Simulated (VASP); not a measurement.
Wanted: the native input for a VASP 6.6.1 run.

* Task: single point
* Functional: PBE
* Potentials or basis: VASP PAW PBE potentials, release 64 (Ba_sv, Hf_pv, Re, B)
* Cutoff: 600 eV
* k mesh: 4 × 4 × 3
* Occupations: gaussian, width 0.2 eV
* Spin: no spin polarisation
* Dipole correction: no
* Further INCAR settings: ALGO = Normal; EDIFF = 1e-06; NBANDS = 31

The structure of BaHfRe3B lies in POSCAR:

```
BaHfRe3B
1.0
    4.2408210934      0.0000000000      0.0000000000
    0.0000000000      4.2408210934      0.0000000000
    0.0000000000      0.0000000000      6.4459932236
Ba Hf Re B
1 1 3 1
Direct
    0.0000000000      0.0000000000      0.5390934828
    0.5000000000      0.5000000000      0.2723625178
    0.0000000000      0.5000000000     -0.0147506777
    0.5000000000      0.0000000000     -0.0147506777
    0.5000000000      0.5000000000      0.7588729056
    0.0000000000      0.0000000000      1.0695894693
```

The cell was generated, and may not be a known phase.

The input as run:

INCAR

```
  PREC = Accurate
  ENCUT = 600
  EDIFF = 1E-6
  ISMEAR = 0
  SIGMA = 0.2
  LREAL = F
  LASPH = T
  NELM = 120
  ALGO = Normal
  ISIF = 2
  LWAVE = F
  LCHARG = T
  GGA = PE
  LELF = T
  LVHAR = T
  NBANDS = 31
  GGA_COMPAT = F
```

KPOINTS

```
Automatic mesh
0
Gamma
  4 4 3
```

Potentials or basis: VASP PAW PBE potentials, release 64 (Ba_sv, Hf_pv, Re, B).

Command:

```sh
$ cat potpaw_PBE.64/Ba_sv/POTCAR potpaw_PBE.64/Hf_pv/POTCAR potpaw_PBE.64/Re/POTCAR potpaw_PBE.64/B/POTCAR > POTCAR
$ mpirun -np 1 vasp_std > vasp.out
```

Results of the run:

The pressure is 0.3 GPa and the largest force is 0.134 eV/Å. The band gap on the k mesh is zero (bands 22 and 23 overlap by 0.30 eV).

Caveat: the k points lie up to 0.37 Å⁻¹ apart; spin-orbit coupling is left out, which moves the levels of the heavy elements.

Run time: 80 s on 1 thread of Intel(R) Xeon(R) Processor (Emerald Rapids) (shared host), peak memory 0.29 GiB.
